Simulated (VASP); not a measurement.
# ZrO2 (Fm-3m) in VASP: further runs

Runs on ZrO2. Level: PBE. Tasks: single point.

Everything below comes from runs of VASP 6.6.1. Logs are shortened: lines on timing, memory, paths and dates and some standing lists are left out, and cuts for length are marked.

## (1) The cell of the first run

The structure is cubic, space group Fm-3m (No. 225). Conventional cell: a = 5.070 Å, b = 5.070 Å, c = 5.070 Å, α = 90.00°, β = 90.00°, γ = 90.00°. Zr (site symmetry m-3m) has 8 O at 2.20 Å within 2.9 Å. Within 2.9 Å of O (site symmetry -43m) lie 4 Zr at 2.20 Å and 6 O at 2.53 Å.

## (2) Single point, PBE

INCAR reads:

```
SYSTEM = ZrO2
ALGO = Normal ; EDIFF = 1E-6
ENCUT = 600 ; GGA = PE
GGA_COMPAT = .False. ; ISIF = 2
ISMEAR = 0 ; LASPH = .True.
LCHARG = .False. ; LREAL = .False.
LWAVE = .False. ; NBANDS = 19
NELM = 120 ; PREC = Accurate
SIGMA = 0.05
```

KPOINTS reads:

```
k-points
0
Gamma
  12 12 12
  0 0 0
```

POSCAR reads:

```
ZrO2
1.0
    0.0000000000      2.5349984244      2.5349984244
    2.5349984244      0.0000000000      2.5349984244
    2.5349984244      2.5349984244      0.0000000000
Zr O
1 2
Direct
    0.0000000000      0.0000000000      0.0000000000
    0.2500000000      0.2500000000      0.2500000000
    0.7500000000      0.7500000000      0.7500000000
```

Potentials or basis: VASP PAW PBE potentials, release 64 (Zr_sv, O).

Started as:

```sh
> cat potpaw_PBE.64/Zr_sv/POTCAR potpaw_PBE.64/O/POTCAR > POTCAR
> mpirun -np 1 vasp_std > vasp.out
```

OUTCAR:

```text
SYSTEM = ZrO2
   EDIFF = 1E-6
   ENCUT = 600
   GGA = PE
   ISIF = 2
   ISMEAR = 0
   LASPH = .True.
   LREAL = .False.
   NELM = 120
   PREC = Accurate

 ion  position               nearest neighbor table
   1  0.000  0.000  0.000-   2 2.20   3 2.20   3 2.20   3 2.20   3 2.20   2 2.20   2 2.20   2 2.20

   2  0.250  0.250  0.250-   1 2.20   1 2.20   1 2.20   1 2.20
   3  0.750  0.750  0.750-   1 2.20   1 2.20   1 2.20   1 2.20

  LATTYP: Found a face centered cubic cell.
 ALAT       =     5.0699968488

  Lattice vectors:

 A1 = (   0.0000000000,   2.5349984244,   2.5349984244)
 A2 = (   2.5349984244,   0.0000000000,   2.5349984244)
 A3 = (   2.5349984244,   2.5349984244,   0.0000000000)

Analysis of symmetry for initial positions (statically):
=====================================================================
 Subroutine PRICEL returns:
 Original cell was already a primitive cell.

 Routine SETGRP: Setting up the symmetry group for a
 face centered cubic supercell.

 Subroutine GETGRP returns: Found 48 space group operations
 (whereof 48 operations were pure point group operations)
 out of a pool of 48 trial point group operations.

The static configuration has the point symmetry O_h .

Analysis of symmetry for dynamics (positions and initial velocities):
=====================================================================
 Subroutine PRICEL returns:
 Original cell was already a primitive cell.

 Routine SETGRP: Setting up the symmetry group for a
 face centered cubic supercell.

 Subroutine GETGRP returns: Found 48 space group operations
 (whereof 48 operations were pure point group operations)
 out of a pool of 48 trial point group operations.

The dynamic configuration has the point symmetry O_h .

 Subroutine INISYM returns: Found 48 space group operations
 (whereof 48 operations are pure point group operations),
 and found     1 'primitive' translations

----------------------------------------------------------------------------------------

                                     Primitive cell

  volume of cell :      32.5809

  direct lattice vectors                    reciprocal lattice vectors
     0.000000000  2.534998424  2.534998424    -0.197238781  0.197238781  0.197238781
     2.534998424  0.000000000  2.534998424     0.197238781 -0.197238781  0.197238781
     2.534998424  2.534998424  0.000000000     0.197238781  0.197238781 -0.197238781

  length of vectors
     3.585029152  3.585029152  3.585029152     0.341627591  0.341627591  0.341627591

  position of ions in fractional coordinates (direct lattice)
     0.000000000  0.000000000  0.000000000
     0.250000000  0.250000000  0.250000000
     0.750000000  0.750000000  0.750000000

  ion indices of the primitive-cell ions
   primitive index   ion index
                 1           1
                 2           2
                 3           3

----------------------------------------------------------------------------------------

 KPOINTS: k-points

Automatic generation of k-mesh.
 Grid dimensions read from file:
 generate k-points for:   12   12   12

 Generating k-lattice:

  Cartesian coordinates                     Fractional coordinates (reciprocal lattice)
    -0.016436565  0.016436565  0.016436565     0.083333333  0.000000000  0.000000000
     0.016436565 -0.016436565  0.016436565     0.000000000  0.083333333  0.000000000
     0.016436565  0.016436565 -0.016436565     0.000000000  0.000000000  0.083333333

  Length of vectors
     0.028468966  0.028468966  0.028468966

  Shift w.r.t. Gamma in fractional coordinates (k-lattice)
     0.000000000  0.000000000  0.000000000

 Subroutine IBZKPT returns following result:
 ===========================================

 Found     72 irreducible k-points:

 Following reciprocal coordinates:
            Coordinates               Weight
  0.000000  0.000000  0.000000      1.000000
  0.083333  0.000000  0.000000      8.000000
  0.166667  0.000000  0.000000      8.000000
  0.250000  0.000000  0.000000      8.000000
  0.333333  0.000000  0.000000      8.000000
  0.416667  0.000000  0.000000      8.000000
[... 16 lines left out ...]
  0.500000  0.166667  0.000000     24.000000
 -0.416667  0.166667  0.000000     24.000000
 [... further k-points ...]
   k-points           NKPTS =     72   k-points in BZ     NKDIM =     72   number of bands    NBANDS=     19
   number of dos      NEDOS =    301   number of ions     NIONS =      3
   total plane-waves  NPLWV =  27000
   dimension x,y,z NGX =    30 NGY =   30 NGZ =   30
   dimension x,y,z NGXF=    60 NGYF=   60 NGZF=   60
   ions per type =               1   2
   NGX,Y,Z   is equivalent  to a cutoff of  13.91, 13.91, 13.91 a.u.
   NGXF,Y,Z  is equivalent  to a cutoff of  27.82, 27.82, 27.82 a.u.
 SYSTEM =  ZrO2
   PREC   = accura    normal or accurate (medium, high low for compatibility)
   ISTART =      0    job   : 0-new  1-cont  2-samecut
   ICHARG =      2    charge: 1-file 2-atom 10-const
   ISPIN  =      1    spin polarized calculation?
   LNONCOLLINEAR =      F non collinear calculations
   LSORBIT =      F    spin-orbit coupling
   LASPH  =      T    aspherical Exc in radial PAW
   ENCUT  =  600.0 eV  44.10 Ry    6.64 a.u.   7.16  7.16  7.16*2*pi/ulx,y,z
   NELM   =    120;   NELMIN=  2; NELMDL= -5     # of ELM steps
   EDIFF  = 0.1E-05   stopping-criterion for ELM
   LREAL  =      F    real-space projection
   EDIFFG = 0.1E-04   stopping-criterion for IOM
   NSW    =      0    number of steps for IOM
   IBRION =     -1    ionic relax: 0-MD 1-quasi-New 2-CG
   NFREE  =      0    steps in history (QN), initial steepest desc. (CG)
   ISIF   =      2    stress and relaxation
   ISYM   =      2    0-nonsym 1-usesym 2-fastsym
   POTIM  = 0.5000    time-step for ionic-motion
   TEBEG  =    0.0;   TEEND  =   0.0 temperature during run
   PSTRESS=    0.0 pullay stress
   NELECT =      24.0000    total number of electrons
   NUPDOWN=      -1.0000    fix difference up-down
   EMIN   =  10.00;   EMAX   =-10.00  energy-range for DOS
   EFERMI =   0.00;   METHOD = LEGACY
   ISMEAR =     0;   SIGMA  =   0.05  broadening in eV -4-tet -1-fermi 0-gaus
   EFERMI_NEDOS =   21; number of points for ismear=-14 and -15
   IALGO  =     38    algorithm
   IMIX   =      4    mixing-type and parameters
     AMIX     =   0.40;   BMIX     =  1.00
     AMIX_MAG =   1.60;   BMIX_MAG =  1.00
  volume/ion in A,a.u.               =      10.86        73.29
  Fermi-wavevector in a.u.,A,eV,Ry     =   1.478510  2.793978 29.742218  2.185991
  Thomas-Fermi vector in A             =   2.592782
   LORBIT       =      0    0 simple, 1 ext, 2 COOP (PROOUT), +10 PAW based schemes
   GGA     = PE    functional components
   LHFCALC =     F    Hartree Fock is set to
   AEXX    =    0.0000 exact exchange contribution
   IVDW    =     0    specifies the selected vdW correction
   LEPSILON=     F    determine dielectric tensor
   LRPA    =     F    only Hartree local field effects (RPA)
 non-spin polarized calculation
 Gauss-broadening in eV      SIGMA  =   0.05
  energy-cutoff  :      600.00
  volume of cell :       32.58
 maximum number of plane-waves:      1106
 NGX is ok and might be reduce to    30
   NGX = 15   NGY = 15   NGZ = 15

 number of electron      23.9999997 magnetization

 Free energy of the ion-electron system (eV)
  ---------------------------------------------------
  ext. energy  EPLUGINS =         0.00000000
  ---------------------------------------------------
  free energy    TOTEN  =       -28.55184522 eV

  energy without entropy =      -28.55184522  energy(sigma->0) =      -28.55184522

 E-fermi :   7.6490     XC(G=0): -11.8462

 val. band max:        7.3557633852   @ k =   0.5000   0.5000   0.0000
 cond. band min:      10.7424042158   @ k =   0.0000   0.0000   0.0000
 fundamental gap:      3.3866408306
 Fermi energy:         7.6489788975

 k-point     1 :       0.0000    0.0000    0.0000
  band No.  band energies     occupation
      1     -40.6760      2.00000
      2     -18.4979      2.00000
      3     -18.4979      2.00000
      4     -18.4979      2.00000
      5     -10.8966      2.00000
      6      -8.2963      2.00000
[... 11 lines left out ...]
     18      16.8665      0.00000
     19      21.8384      0.00000

 k-point     2 :       0.0833    0.0000    0.0000
  band No.  band energies     occupation
      1     -40.6727      2.00000
      2     -18.5526      2.00000
      3     -18.5029      2.00000
      4     -18.5029      2.00000
      5     -10.7928      2.00000
      6      -8.3722      2.00000
[... 11 lines left out ...]
     18      16.7564      0.00000
     19      21.6899      0.00000

 k-point     3 :       0.1667    0.0000    0.0000
  band No.  band energies     occupation
      1     -40.6637      2.00000
      2     -18.6965      2.00000
      3     -18.5164      2.00000
      4     -18.5164      2.00000
      5     -10.5208      2.00000
      6      -8.5565      2.00000
[... 11 lines left out ...]
     18      16.4872      0.00000
     19      21.2950      0.00000

 k-point     4 :       0.2500    0.0000    0.0000
  band No.  band energies     occupation
      1     -40.6512      2.00000
      2     -18.8812      2.00000
      3     -18.5349      2.00000
      4     -18.5349      2.00000
      5     -10.1943      2.00000
      6      -8.7385      2.00000
[... 11 lines left out ...]
     18      16.5554      0.00000
     19      20.8466      0.00000

 k-point     5 :       0.3333    0.0000    0.0000
  band No.  band energies     occupation
      1     -40.6387      2.00000
      2     -19.0545      2.00000
      3     -18.5532      2.00000
      4     -18.5532      2.00000
      5      -9.9755      2.00000
      6      -8.7853      2.00000
[... 11 lines left out ...]
     18      16.8904      0.00000
     19      20.7777      0.00000

 k-point     6 :       0.4167    0.0000    0.0000
  band No.  band energies     occupation
      1     -40.6296      2.00000
      2     -19.1752      2.00000
      3     -18.5665      2.00000
      4     -18.5665      2.00000
      5      -9.9247      2.00000
      6      -8.6927      2.00000
[... 11 lines left out ...]
     18      16.6550      0.00000
     19      21.2399      0.00000

 k-point     7 :       0.5000    0.0000    0.0000
  band No.  band energies     occupation
      1     -40.6262      2.00000
      2     -19.2181      2.00000
      3     -18.5713      2.00000
      4     -18.5713      2.00000
      5      -9.9289      2.00000
      6      -8.6320      2.00000
[... 11 lines left out ...]
     18      16.4323      0.00000
     19      21.5468      0.00000

 k-point     8 :       0.0833    0.0833    0.0000
  band No.  band energies     occupation
      1     -40.6716      2.00000
      2     -18.5592      2.00000
      3     -18.5103      2.00000
      4     -18.5103      2.00000
      5     -10.7570      2.00000
      6      -8.3983      2.00000
[... 256 lines left out ...]
 k-point    20 :       0.2500    0.1667    0.0000
  band No.  band energies     occupation
      1     -40.6501      2.00000
      2     -18.8396      2.00000
      3     -18.5692      2.00000
      4     -18.5660      2.00000
      5     -10.0886      2.00000
      6      -8.8323      2.00000
[... 11 lines left out ...]
     18      16.2879      0.00000
     19      21.6155      0.00000

 k-point    21 :       0.3333    0.1667    0.0000
  band No.  band energies     occupation
      1     -40.6388      2.00000
      2     -18.9770      2.00000
      3     -18.6079      2.00000
      4     -18.5855      2.00000
      5      -9.7943      2.00000
      6      -8.9663      2.00000
[... 11 lines left out ...]
     18      17.0585      0.00000
     19      21.4534      0.00000

 k-point    22 :       0.4167    0.1667    0.0000
  band No.  band energies     occupation
      1     -40.6285      2.00000
      2     -19.0892      2.00000
      3     -18.6548      2.00000
      4     -18.5975      2.00000
      5      -9.6569      2.00000
      6      -8.9361      2.00000
[... 11 lines left out ...]
     18      17.5563      0.00000
     19      21.4668      0.00000

 k-point    23 :       0.5000    0.1667    0.0000
  band No.  band energies     occupation
      1     -40.6221      2.00000
      2     -19.1508      2.00000
      3     -18.6968      2.00000
      4     -18.5991      2.00000
      5      -9.6588      2.00000
      6      -8.8177      2.00000
[... 11 lines left out ...]
     18      17.5952      0.00000
     19      21.7749      0.00000

 k-point    24 :      -0.4167    0.1667    0.0000
  band No.  band energies     occupation
      1     -40.6213      2.00000
      2     -19.1508      2.00000
      3     -18.7206      2.00000
      4     -18.5896      2.00000
      5      -9.6618      2.00000
      6      -8.7975      2.00000
[... 11 lines left out ...]
     18      17.5970      0.00000
     19      21.8595      0.00000

 [... further k-points ...]

------------------------ aborting loop because EDIFF is reached ----------------------------------------

  FORCE on cell =-STRESS in cart. coord.  units (eV):
  Direction    XX          YY          ZZ          XY          YZ          ZX
  --------------------------------------------------------------------------------------
  -------------------------------------------------------------------------------------
  Total        1.3936188      1.3936188      1.3936188      0.0000000      0.0000000      0.0000000
  in kB       68.5316988     68.5316988     68.5316988      0.0000000      0.0000000      0.0000000
  external PRESSURE =      68.5316988 kB  Pullay stress =       0.0000000 kB

 VOLUME and BASIS-vectors are now :
 -----------------------------------------------------------------------------
  energy-cutoff  :      600.00
  volume of cell :       32.58
      direct lattice vectors                 reciprocal lattice vectors
     0.000000000  2.534998424  2.534998424    -0.197238781  0.197238781  0.197238781
     2.534998424  0.000000000  2.534998424     0.197238781 -0.197238781  0.197238781
     2.534998424  2.534998424  0.000000000     0.197238781  0.197238781 -0.197238781

 POSITION                                       TOTAL-FORCE (eV/Angst)
 -----------------------------------------------------------------------------------
      0.00000      0.00000      0.00000        -0.000000     -0.000000     -0.000000
      1.26750      1.26750      1.26750         0.000000      0.000000     -0.000000
      3.80250      3.80250      3.80250        -0.000000     -0.000000      0.000000
 -----------------------------------------------------------------------------------
    total drift:                                0.000000     -0.000000      0.000000

  FREE ENERGIE OF THE ION-ELECTRON SYSTEM (eV)
  ---------------------------------------------------
  free  energy   TOTEN  =       -28.5518452224 eV

  energy  without entropy=      -28.5518452224  energy(sigma->0) =      -28.55184522
```

Wall time 58 s (1 thread of Intel Xeon 8259CL, shared host); peak memory 0.2 GiB.

What came out:

```
Free energy            : -28.5518 eV
Pressure               : 6.9 GPa
Band gap on the k mesh : 3.39 eV (least direct gap 3.84 eV)
```

Caveat: the cell stands under pressure.

## (3) Single point, PBE

INCAR reads:

```
  ALGO = Normal
  EDIFF = 1E-6
  ENCUT = 600
  GGA = PE
  GGA_COMPAT = False
  ISIF = 2
  ISMEAR = 0
  LASPH = True
  LCHARG = False
  LREAL = False
  LWAVE = False
  NBANDS = 19
  NELM = 120
  PREC = Accurate
  SIGMA = 0.05
```

KPOINTS reads:

```
k-points
0
Gamma
  12 12 12
```

POSCAR is that of step 2.

Potentials or basis: VASP PAW PBE potentials, release 64 (Zr_sv, O).

Started as:

```sh
> cat potpaw_PBE.64/Zr_sv/POTCAR potpaw_PBE.64/O/POTCAR > POTCAR
> mpirun -np 1 vasp_std > vasp.out
```

Wall time 53 s (1 thread of Intel Xeon 8259CL, shared host); peak memory 0.2 GiB.

It converged, with:

- Free energy: -28.5518 eV
- Pressure: 6.9 GPa
- Band gap on the k mesh: 3.39 eV (least direct gap 3.84 eV)

Levels at points of the mesh, in eV from the valence-band top:
```tsv
k point	band 10	band 11	band 12	band 13	band 14	band 15
(0.00, 0.00, 0.00)	-0.54	-0.54	-0.54	3.39	3.39	6.67
(0.50, 0.00, 0.00)	-2.48	-1.65	-1.65	4.04	4.04	6.19
(0.50, 0.50, 0.00)	-1.53	-1.53	0.00	3.84	4.80	5.94
```

Caveat: the cell stands under pressure. A k mesh can miss the band edges.
